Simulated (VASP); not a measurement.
# Mg16HO16 (a cell with a defect) in VASP: notebook, part 2 of 2

VASP 6.6.1. Earlier steps stand in the parts before.

## (3) Single point, PBE

The input, INCAR:

```
  ALGO = Normal
  EDIFF = 1E-6
  ENCUT = 520
  GGA = PE
  GGA_COMPAT = F
  ISIF = 2
  ISMEAR = -1
  LASPH = T
  LCHARG = F
  LREAL = Auto
  LWAVE = F
  NBANDS = 86
  NELECT = 128.0
  NELM = 120
  PREC = Accurate
  SIGMA = 0.01
```

The input, KPOINTS:

```
Automatic mesh
0
Gamma
  1 1 1
  0.25 0.25 0.25
```

The input, POSCAR:

```
Mg16HO16
1.0
   -4.2543812300      4.2543812300      4.2543812300
    4.2543812300     -4.2543812300      4.2543812300
    4.2543812300      4.2543812300     -4.2543812300
Mg O H
16 16 1
Direct
    0.0049786248      0.0049204365      0.0063027292
    0.0050362107      0.2565681645      0.7543916625
    0.0018006749      0.5033323191      0.5047132423
    0.0017539905      0.7549150519      0.2527490566
    0.2566237140      0.0049722097      0.7543831110
    0.2470252280      0.2469691916      0.5028021548
    0.2259629973      0.5033292185      0.2402421736
    0.2518014454      0.7500950519      0.0011585429
    0.5033901169      0.0017461417      0.5047142395
    0.5033773233      0.2258522304      0.2402098233
    0.5033920459      0.5033299664      0.0063410401
    0.5033896457      0.7596993931      0.7591685786
    0.7549829286      0.0016907335      0.2527479887
    0.7501699658      0.2517500947      0.0011627828
    0.7597554845      0.5033331515      0.7591670191
    0.7808554217      0.7808082366      0.5176965985
    0.0080345565      0.0079735732      0.5052834760
    0.0026420156      0.2544940857      0.2539764188
   -0.0012427965      0.5033313220      0.0006506513
    0.0041451204      0.7552496749      0.7547309139
    0.2545560785      0.0025843681      0.2539743042
    0.2580377650      0.2579709675      0.0138720216
    0.2548986644      0.5033337823      0.7530715301
    0.2514787969      0.7521675581      0.5028123123
    0.5033912438     -0.0013101304      0.0006390836
    0.5033950060      0.2548420033      0.7530694327
    0.5033890435      0.5033475150      0.5052947786
    0.5033990999      0.7486917824      0.2592332042
    0.7553088696      0.0040860523      0.7547293110
    0.7522243195      0.2514174480      0.5028082800
    0.7487304912      0.5033338453      0.2592415034
    0.7518899100      0.7518277201      0.0015671267
    0.5034752019      0.5033421435      0.3718902236
```

Potentials or basis: VASP PAW PBE potentials, release 64 (Mg, O, H).

The run is started by

```console
> cat potpaw_PBE.64/Mg/POTCAR potpaw_PBE.64/O/POTCAR potpaw_PBE.64/H/POTCAR > POTCAR
> mpirun -np 1 vasp_std > vasp.out
```

OUTCAR:

```text
EDIFF = 1E-6
   ENCUT = 520
   GGA = PE
   ISIF = 2
   ISMEAR = -1
   LASPH = T
   LREAL = Auto
   NELECT = 128.0
   NELM = 120
   PREC = Accurate

 ion  position               nearest neighbor table
   1  0.005  0.005  0.006-  22 2.12  18 2.13  21 2.13  29 2.13  20 2.13  32 2.13  16 2.94  13 2.99
                             4 2.99   6 2.99  10 3.01   7 3.01  15 3.02  12 3.02  14 3.02   8 3.02
   2  0.005  0.257  0.754-  23 2.12  30 2.12  19 2.12  17 2.13  29 2.14  22 2.17  16 2.86   7 2.93
                            15 2.96   8 2.97   6 2.97   3 2.99  11 3.00  14 3.02  13 3.02   9 3.02
   3  0.002  0.503  0.505-  31 2.12  30 2.13  20 2.13  24 2.13  18 2.13  23 2.13   7 2.94   2 2.99
                             8 2.99  15 2.99  16 3.01  10 3.01   6 3.02  12 3.02   5 3.02  13 3.02
   4  0.002  0.755  0.253-  32 2.12  21 2.12  17 2.12  19 2.13  24 2.14  31 2.17   7 2.86  16 2.93
                             6 2.96  13 2.97  15 2.97   1 2.99  11 3.00   5 3.02   9 3.02   8 3.02
   5  0.257  0.005  0.754-  26 2.12  24 2.12  25 2.12  17 2.13  20 2.14  22 2.17  16 2.86  10 2.93
                            12 2.96  14 2.97   6 2.97   9 2.99  11 3.00   4 3.02   3 3.02   8 3.02
   6  0.247  0.247  0.503-  17 2.04  23 2.12  26 2.12  18 2.13  21 2.13  27 2.17  13 2.96   4 2.96
                             5 2.97   2 2.97   1 2.99   3 3.02   9 3.02  11 3.03  12 3.08  15 3.08
   7  0.226  0.503  0.240-  33 1.95  19 1.99  18 2.07  24 2.07  22 2.16  28 2.16  27 2.31  14 2.86
                             4 2.86   8 2.93   2 2.93   3 2.94   1 3.01   9 3.01  11 3.08   6 3.13
   8  0.252  0.750  0.001-  23 2.12  20 2.12  19 2.12  25 2.13  21 2.14  28 2.17  10 2.86   7 2.93
                            15 2.96   2 2.97  12 2.97   3 2.99  11 3.00   4 3.02   1 3.02   5 3.02
   9  0.503  0.002  0.505-  28 2.12  24 2.13  29 2.13  30 2.13  21 2.13  26 2.13  10 2.94   5 2.99
[... 10 lines left out ...]
                            12 2.96   5 2.97  15 2.97   9 2.99  11 3.00   2 3.02   1 3.02  13 3.02
  15  0.760  0.503  0.759-  19 2.04  26 2.12  32 2.12  20 2.13  30 2.13  27 2.17   2 2.96   8 2.96
                            14 2.97   4 2.97   3 2.99   9 3.02   1 3.02  11 3.03   6 3.08  12 3.08
  16  0.781  0.781  0.518-  33 1.95  17 1.99  29 2.07  20 2.07  28 2.16  31 2.16  27 2.31   2 2.86
                             5 2.86  13 2.93   4 2.93   1 2.94   9 3.01   3 3.01  11 3.08  12 3.13
  17  0.008  0.008  0.505-  16 1.99   6 2.04  13 2.12   4 2.12   5 2.13   2 2.13
  18  0.003  0.254  0.254-   7 2.07  13 2.12   1 2.13   3 2.13   6 2.13  14 2.14
[... 224 lines left out ...]
 NGX is ok and might be reduce to    54

 number of electron     128.0000004 magnetization

 Free energy of the ion-electron system (eV)
  ---------------------------------------------------
  ext. energy  EPLUGINS =         0.00000000
  ---------------------------------------------------
  free energy    TOTEN  =      -197.47038291 eV

  energy without entropy =     -197.47038291  energy(sigma->0) =     -197.47038291

 E-fermi :   3.0610     XC(G=0): -10.9225

 val. band max:        2.7626806969   @ k =   0.2500   0.2500   0.2500
 cond. band min:       9.0633007719   @ k =   0.2500   0.2500   0.2500
 fundamental gap:      6.3006200750
 Fermi energy:         3.0610212147

 k-point     1 :       0.2500    0.2500    0.2500
  band No.  band energies     occupation
      1     -16.6106      2.00000
      2     -13.5357      2.00000
      3     -13.5357      2.00000
      4     -13.5260      2.00000
      5     -13.2070      2.00000
      6     -12.8808      2.00000
[... 68 lines left out ...]
     75      12.5267      0.00000
     76      12.5267      0.00000
 [bands above 76 left out]

------------------------ aborting loop because EDIFF is reached ----------------------------------------

  FORCE on cell =-STRESS in cart. coord.  units (eV):
  Direction    XX          YY          ZZ          XY          YZ          ZX
  --------------------------------------------------------------------------------------
  -------------------------------------------------------------------------------------
  Total       -4.6949588     -4.7009459     -4.7015871     -1.7375750      1.7547962      1.7588378
  in kB      -24.4215467    -24.4526894    -24.4560248     -9.0382625      9.1278410      9.1488640
  external PRESSURE =     -24.4434203 kB  Pullay stress =       0.0000000 kB

 VOLUME and BASIS-vectors are now :
 -----------------------------------------------------------------------------
  energy-cutoff  :      520.00
  volume of cell :      308.01
      direct lattice vectors                 reciprocal lattice vectors
    -4.254381230  4.254381230  4.254381230     0.000000000  0.117525904  0.117525904
     4.254381230 -4.254381230  4.254381230     0.117525904  0.000000000  0.117525904
     4.254381230  4.254381230 -4.254381230     0.117525904  0.117525904  0.000000000

 POSITION                                       TOTAL-FORCE (eV/Angst)
 -----------------------------------------------------------------------------------
      0.02657      0.02706      0.01530        -0.001262     -0.001053     -0.005174
      4.27958      2.13936     -2.09650        -0.001367     -0.004113     -0.001038
      4.28095      0.01354      0.00179        -0.000549      0.003471      0.000573
      4.27953     -2.12894      2.14387        -0.000738     -0.000046      0.002732
      2.13881      4.28005     -2.09650        -0.004014     -0.001317     -0.001095
      2.13887      2.13935     -0.03747         0.001838      0.002118     -0.001110
[... 25 lines left out ...]
      0.00640      0.00693      6.39072        -0.003059     -0.003582     -0.004278
      1.58160      1.58273      2.70122        -0.072034     -0.072836      0.072113
 -----------------------------------------------------------------------------------
    total drift:                               -0.006411     -0.004850     -0.003906

  FREE ENERGIE OF THE ION-ELECTRON SYSTEM (eV)
  ---------------------------------------------------
  free  energy   TOTEN  =      -197.4703829056 eV

  energy  without entropy=     -197.4703829056  energy(sigma->0) =     -197.47038291
```

stdout:

```text
POSCAR found type information on POSCAR MgO H
 POSCAR found :  3 types and      33 ions
 scaLAPACK will be used
 LDA part: xc-table for (Slater+PW92), standard interpolation
 POSCAR, INCAR and KPOINTS ok, starting setup
 FFT: planning ... GRIDC
 FFT: planning ... GRID_SOFT
 FFT: planning ... GRID
 WAVECAR not read
 entering main loop
 the old and the new charge density differ
 old charge density:   129.00000 new  128.00000
    0.284E+01
```

It took 76 s on 1 thread of Intel Xeon (Emerald Rapids), shared host; peak memory 0.41 GiB.

What came out:

* Free energy: -197.4704 eV
* Largest force: 0.132 eV/Å

Forces in eV/Å, atoms in the order of the input:
```
Mg  -0.001 -0.001 -0.005
Mg  -0.001 -0.004 -0.001
Mg  -0.001  0.003  0.001
Mg  -0.001  0.000  0.003
Mg  -0.004 -0.001 -0.001
Mg   0.002  0.002 -0.001
Mg   0.003 -0.015 -0.004
Mg   0.001 -0.004  0.000
Mg   0.003 -0.001  0.001
Mg  -0.015  0.003 -0.004
Mg  -0.006 -0.006  0.005
Mg   0.005  0.002 -0.003
Mg   0.000 -0.001  0.002
Mg  -0.005  0.001 -0.001
Mg   0.002  0.005 -0.003
Mg   0.003  0.003  0.017
O   -0.001 -0.001  0.001
O    0.001  0.003  0.005
O    0.003 -0.002 -0.001
O    0.002 -0.004 -0.002
O    0.003  0.003  0.004
O    0.008  0.007  0.002
O   -0.002  0.003  0.003
O   -0.005  0.001  0.000
O   -0.003  0.003 -0.001
O    0.004 -0.002  0.003
O    0.076  0.077 -0.075
O   -0.001  0.006 -0.005
O   -0.003  0.001 -0.002
O    0.002 -0.004  0.000
O    0.006 -0.002 -0.004
O   -0.003 -0.004 -0.004
H   -0.072 -0.073  0.072
```

Caveat: the k points lie up to 1.04 Å⁻¹ apart, too coarse for converged energies, forces and pressures; the cell carries a net charge on a neutralising background, which shifts energy and pressure; the cell is charged against a uniform background, so pressure and absolute levels hang on convention.

## (4) Single point, PBE

The input, INCAR:

```
PREC = Accurate
ENCUT = 520
EDIFF = 1E-6
ISMEAR = -1
SIGMA = 0.01
LREAL = Auto
LASPH = True
NELM = 120
ALGO = Normal
ISIF = 2
LWAVE = False
LCHARG = False
GGA = PE
NELECT = 128.0
NBANDS = 86
GGA_COMPAT = False
```

KPOINTS is that of step 3.

The input, POSCAR:

```
Mg16HO16
1.0
   -4.2543812300      4.2543812300      4.2543812300
    4.2543812300     -4.2543812300      4.2543812300
    4.2543812300      4.2543812300     -4.2543812300
Mg O H
16 16 1
Direct
    0.0020501219      0.0089843853      0.0090038946
    0.0039666168      0.2561224397      0.7545515614
    0.0169264333      0.4900497598      0.4900729124
    0.0039660292      0.7545307593      0.2561431242
    0.2584199536      0.0089834450      0.7526321284
    0.2536421730      0.2509796237      0.5025827222
    0.2536408802      0.5025629779      0.2509992505
    0.2584208938      0.7526127366      0.0090044822
    0.5004113136      0.0042067222      0.5025813119
    0.5055957338      0.2561608707      0.2561803800
    0.5004123714      0.5025615676      0.0042239985
    0.5055589482      0.7545302892      0.7545501511
    0.7519967833      0.0042068397      0.2509957247
    0.7519974885      0.2509775082      0.0042264666
    0.7394854457      0.4900448237      0.7675138460
    0.7394772189      0.7674999779      0.4900596320
    0.0020664580      0.0045447267      0.5038158040
    0.0045346195      0.2504620396      0.2504813138
    0.0020671631      0.5037960597      0.0045654113
    0.0045014772      0.7550610362      0.7550868919
    0.2523140128      0.0028796197      0.2513914344
    0.2523150705      0.2513731004      0.0029001867
    0.2539812352      0.5037958246      0.7526526954
    0.2539814703      0.7526325985      0.5038156865
    0.5008057306      0.0028792671      0.0028986589
    0.4998957275      0.2504619221      0.7551183889
    0.5131379587      0.5090472346      0.5090654511
    0.4998931419      0.7550978218      0.2504787283
    0.7532308053      0.0045443741      0.7526503449
    0.7584764565      0.2636905203      0.5090613377
    0.7584792771      0.5090462944      0.2637191966
    0.7532310404      0.7526308356      0.0045645886
    0.8710245508      0.6216250630      0.6216223599
```

Potentials or basis: VASP PAW PBE potentials, release 64 (Mg, O, H).

The run is started by

```console
> cat potpaw_PBE.64/Mg/POTCAR potpaw_PBE.64/O/POTCAR potpaw_PBE.64/H/POTCAR > POTCAR
> mpirun -np 1 vasp_std > vasp.out
```

OUTCAR:

```text
PREC = Accurate
   ENCUT = 520
   EDIFF = 1E-6
   ISMEAR = -1
   LREAL = Auto
   LASPH = True
   NELM = 120
   ISIF = 2
   GGA = PE
   NELECT = 128.0

 ion  position               nearest neighbor table
   1  0.002  0.009  0.009-  18 2.04  21 2.12  22 2.12  29 2.13  32 2.13  20 2.17  13 2.96  14 2.96
                             7 2.97   6 2.97  12 2.99   2 3.02   4 3.02  10 3.03   5 3.08   8 3.08
[... 362 lines left out ...]
  Total       -4.7005584     -4.6859404     -4.6879972     -1.7501159     -1.7520094     -1.7490455
  in kB      -24.4506737    -24.3746361    -24.3853347     -9.1034956     -9.1133448     -9.0979281
  external PRESSURE =     -24.4035482 kB  Pullay stress =       0.0000000 kB

 VOLUME and BASIS-vectors are now :
 -----------------------------------------------------------------------------
  energy-cutoff  :      520.00
  volume of cell :      308.01
      direct lattice vectors                 reciprocal lattice vectors
    -4.254381230  4.254381230  4.254381230     0.000000000  0.117525904  0.117525904
     4.254381230 -4.254381230  4.254381230     0.117525904  0.000000000  0.117525904
     4.254381230  4.254381230 -4.254381230     0.117525904  0.117525904  0.000000000

 POSITION                                       TOTAL-FORCE (eV/Angst)
 -----------------------------------------------------------------------------------
      0.06781      0.00881      0.00864         0.003797      0.002380      0.002272
      4.28292      2.13738     -2.10363        -0.000984      0.004189     -0.002360
      4.09780      0.07211      0.07191        -0.015336      0.003033      0.003093
      4.28292     -2.10346      2.13720        -0.001052     -0.002306      0.004068
      2.14079      4.26318     -2.06435         0.001708      0.001641      0.004108
      2.12685      2.14951      0.00868         0.000178     -0.000869     -0.005494
[... 25 lines left out ...]
      0.01687      0.02197      6.38709        -0.003122      0.001691      0.001564
      1.58358      3.70566      3.70568        -0.068149     -0.067832     -0.068168
 -----------------------------------------------------------------------------------
    total drift:                               -0.000382     -0.000552      0.001395

  FREE ENERGIE OF THE ION-ELECTRON SYSTEM (eV)
  ---------------------------------------------------
  free  energy   TOTEN  =      -197.4704873780 eV

  energy  without entropy=     -197.4704873780  energy(sigma->0) =     -197.47048738
```

OSZICAR:

```text
N       E                     dE             d eps       ncg     rms          rms(c)
DAV:   1     0.673131957904E+03    0.67313E+03   -0.62967E+04   180   0.136E+03
DAV:   2    -0.172873744813E+03   -0.84601E+03   -0.82743E+03   218   0.293E+02
DAV:   3    -0.221138806008E+03   -0.48265E+02   -0.48043E+02   208   0.731E+01
DAV:   4    -0.221558389507E+03   -0.41958E+00   -0.41875E+00   208   0.753E+00
DAV:   5    -0.221563041281E+03   -0.46518E-02   -0.46507E-02   194   0.748E-01    0.284E+01
DAV:   6    -0.197707879121E+03    0.23855E+02   -0.10613E+02   202   0.328E+01    0.900E+00
DAV:   7    -0.197587320179E+03    0.12056E+00   -0.20105E+00   184   0.522E+00    0.565E+00
DAV:   8    -0.197495764806E+03    0.91555E-01   -0.66660E-01   208   0.414E+00    0.120E+00
DAV:   9    -0.197470435070E+03    0.25330E-01   -0.49020E-02   232   0.948E-01    0.539E-01
DAV:  10    -0.197470875872E+03   -0.44080E-03   -0.51286E-02   200   0.786E-01    0.261E-01
DAV:  11    -0.197470282736E+03    0.59314E-03   -0.31555E-03   216   0.237E-01    0.101E-01
DAV:  12    -0.197470508166E+03   -0.22543E-03   -0.10719E-03   184   0.116E-01    0.368E-02
DAV:  13    -0.197470489965E+03    0.18201E-04   -0.14202E-04   216   0.421E-02    0.155E-02
DAV:  14    -0.197470487350E+03    0.26149E-05   -0.39976E-05   208   0.297E-02    0.749E-03
DAV:  15    -0.197470487378E+03   -0.28251E-07   -0.79630E-06   184   0.111E-02
   1 F= -.19747049E+03 E0= -.19747049E+03  d E =-.310834E-14
```

stdout:

```text
POSCAR found type information on POSCAR MgO H
 POSCAR found :  3 types and      33 ions
 scaLAPACK will be used
 LDA part: xc-table for (Slater+PW92), standard interpolation
 POSCAR, INCAR and KPOINTS ok, starting setup
 FFT: planning ... GRIDC
 FFT: planning ... GRID_SOFT
 FFT: planning ... GRID
 WAVECAR not read
 entering main loop
 the old and the new charge density differ
 old charge density:   129.00000 new  128.00000
    0.284E+01
```

It took 2.1 min on 1 thread of Intel Xeon 8481C, shared host; peak memory 0.41 GiB.

Results:

```yaml
Free_energy: -197.4705 eV
Largest_force: 0.125 eV/Å
```

Forces on the atoms (eV/Å):
```
Mg   0.004  0.002  0.002
Mg  -0.001  0.004 -0.002
Mg  -0.015  0.003  0.003
Mg  -0.001 -0.002  0.004
Mg   0.002  0.002  0.004
Mg   0.000 -0.001 -0.005
Mg   0.000 -0.006 -0.001
Mg   0.002  0.004  0.002
Mg  -0.001  0.001 -0.005
Mg  -0.006 -0.007 -0.007
Mg  -0.001 -0.005  0.001
Mg   0.005 -0.002 -0.002
Mg  -0.006  0.000 -0.001
Mg  -0.006 -0.001  0.000
Mg   0.004  0.004 -0.016
Mg   0.004 -0.016  0.004
O    0.001  0.002 -0.002
O   -0.002  0.002  0.002
O    0.001 -0.003  0.002
O    0.072  0.072  0.072
O   -0.002  0.000  0.002
O   -0.002  0.002  0.000
O    0.002 -0.005  0.001
O    0.002  0.001 -0.005
O    0.002 -0.001 -0.001
O    0.001  0.002 -0.003
O   -0.001  0.008  0.008
O    0.002 -0.003  0.002
O   -0.003  0.001  0.002
O    0.008 -0.002  0.009
O    0.008  0.008 -0.001
O   -0.003  0.002  0.002
H   -0.068 -0.068 -0.068
```

Caveat: the k points lie up to 1.04 Å⁻¹ apart, too coarse for converged energies, forces and pressures; the cell carries a net charge on a neutralising background, which shifts energy and pressure; the cell is charged against a uniform background, so pressure and absolute levels hang on convention.
